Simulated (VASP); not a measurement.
Crystal: Te.

```xyz
1
Lattice="3.0600 0.0000 0.0000 0.0000 3.0600 0.0000 0.0000 0.0000 3.0600" Properties=species:S:1:pos:R:3 pbc="T T T"
Te    0.0000    0.0000    0.0000
```

This isn't the form of Te at room conditions, which is trigonal, of chains.

| Quantity | Value |
| --- | --- |
| Program | VASP 6.6.1 |
| Task | relaxation of cell and atoms |
| Functional | r2SCAN |
| Potentials or basis | VASP PAW PBE potentials, release 64 (Te) |
| Cutoff | 550 eV |
| k mesh | 7 × 7 × 7 |
| Occupations | methfessel-paxton, width 0.05 eV |
| Spin | no spin polarisation |

At the start: pressure 8.6 GPa; volume 28.65 Å³/atom.

Problem. Where does the relaxation end?

Solution. Over 16 steps the energy falls by 84.4 meV/atom and the volume is 32.17 Å³/atom (+12.3 %); space group Pm-3m (No. 221, to 0.1 Å) before and after.

The path:
| step | energy change (eV) | largest force (eV/Å) | pressure (GPa) | volume (Å³) |
| --- | --- | --- | --- | --- |
| 1 | 0.0000 | 0.0000 | 8.57 | 28.65 |
| 2 | -0.0360 | 0.0000 | -4.26 | 35.49 |
| 3 | -0.0844 | 0.0000 | -0.05 | 32.22 |
| 4 | -0.0844 | 0.0000 | 0.08 | 32.15 |
| 5 | -0.0844 | 0.0000 | 0.08 | 32.15 |
| 6 | -0.0844 | 0.0000 | 0.07 | 32.15 |
| 7 | -0.0844 | 0.0000 | 0.07 | 32.15 |
| 8 | -0.0844 | 0.0000 | 0.07 | 32.15 |
| 9 | -0.0844 | 0.0000 | 0.07 | 32.15 |
| 10 | -0.0844 | 0.0000 | 0.07 | 32.15 |
| 11 | -0.0844 | 0.0000 | 0.07 | 32.15 |
| 12 | -0.0844 | 0.0000 | 0.07 | 32.15 |
| 13 | -0.0844 | 0.0000 | 0.07 | 32.15 |
| 14 | -0.0844 | 0.0000 | 0.07 | 32.15 |
| 15 | -0.0844 | 0.0000 | 0.06 | 32.16 |
| 16 | -0.0844 | 0.0000 | 0.04 | 32.17 |

Final structure:
```
Te
1.0
     3.18032    0.00000    0.00000
     0.00000    3.18032    0.00000
     0.00000    0.00000    3.18032
Te
1
Direct
  0.00000 0.00000 0.00000
```

Caveat: the PAW data sets were made with another functional, which shifts forces and pressure a little.

The r2SCAN cell relaxation behind this took 98 s (wall time) on one MPI rank of Intel Xeon (Emerald Rapids). The command was `mpirun -np 1 vasp_std > vasp.out`. The host was shared, so the time is rough.
